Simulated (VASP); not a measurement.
K2S:

```xyz
3
Lattice="0.0000 3.7027 3.7027 3.7027 0.0000 3.7027 3.7027 3.7027 0.0000" Properties=species:S:1:pos:R:3 pbc="T T T"
K     1.8514    1.8514    1.8514
K     5.5541    5.5541    5.5541
S     0.0000    0.0000    0.0000
```

Base run:

```yaml
Program: VASP 6.6.1
Functional: PBE-based global hybrid with 5 % exact exchange
Potentials_or_basis: VASP PAW PBE potentials, release 64 (K_sv, S)
Cutoff: 400 eV
k_mesh: 4 × 4 × 4
Occupations: gaussian, width 0.01 eV
Spin: no spin polarisation
```

Its results: band gap on the k mesh 2.70 eV (least direct gap 2.89 eV); pressure 0.4 GPa.

**Question.** The run is repeated on the same cell with these changes: functional from PBE-based global hybrid with 5 % exact exchange to PBE-based screened hybrid with 5 % exact exchange. What comes out?

**Answer.** Band gap on the k mesh 2.52 eV (least direct gap 2.71 eV); pressure 0.4 GPa.

Caveats: the PAW data sets were made with another functional, which shifts forces and pressure a little.

A k mesh can miss the band edges.

Timing: of two timed runs behind this (inputs of 3 atoms), the shorter took 14 min of wall time and the longer 17 min, on one MPI rank of AMD EPYC 7R13 (Zen 3). Launch command: `mpirun -np 1 vasp_std > vasp.out`. The hosts were shared, so the times are rough.
